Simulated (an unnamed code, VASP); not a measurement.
LiSi3N2: VASP beside the unnamed code

```xyz
6
Lattice="3.0884 0.0000 0.0000 0.0000 3.0884 0.0000 0.0000 0.0000 9.7796" Properties=species:S:1:pos:R:3 pbc="T T T"
Li    0.0000    0.0000    0.0000
Si    1.5442    1.5442    1.7478
Si    1.5442    1.5442    4.8898
Si    1.5442    1.5442    8.0318
N     0.0000    0.0000    3.2609
N     0.0000    0.0000    6.5187
```

Change from the starting cell: species swapped into the Pr3MgAl2 type (P4/mmm, No. 123).

Alike in both runs: task relaxation of cell and atoms; functional PBE; k mesh 6 × 6 × 2; occupations gaussian, width 0.1 eV; no spin polarisation.

|  | VASP | unnamed code |
| --- | --- | --- |
| version | VASP 6.6.1 | unnamed code |
| potentials or method | VASP PAW PBE potentials, release 64 (Li_sv, Si, N), cutoff 600 eV | scalar-relativistic, plane waves, PAW |
| valence electrons in the cell | 25 | 25 |

```csv
,VASP,unnamed code,unnamed code less VASP
"gap on the k mesh at the Fermi level, each at its own relaxed structure (eV)",none,none,-
relaxed volume (Å³/atom),11.33,11.35,+0.024
relaxed length of the cell vector where the two differ most in proportion (Å),2.665,2.668,+0.0028
```

A gap of «none» marks a metal or a gap that the smearing closes.

Noted on VASP's run: the cutoff is under 1.25 times that of the potentials, so the pressure is a little rough; the volume moved by over 15 %.

Run times:

|  | VASP | unnamed code |
| --- | --- | --- |
| wall time | not given | 87 s |
| run on | 1 core | 1 thread |
| processor | Intel Xeon 6975P-C (Granite Rapids) | AMD EPYC (Zen 3) |
| launch command | `mpirun -np 1 vasp_std > vasp.out` | `dft run input.yaml --threads 1 --pin off --max-ram 2560MiB --backend cpu --events-out ev --progress --plain --runs-dir out` |

Each run was timed once on a shared host, so it is rough. The unnamed code's time covers its whole relaxation, of 13 steps. The unnamed code was a development build. These times show the scale of the cost.
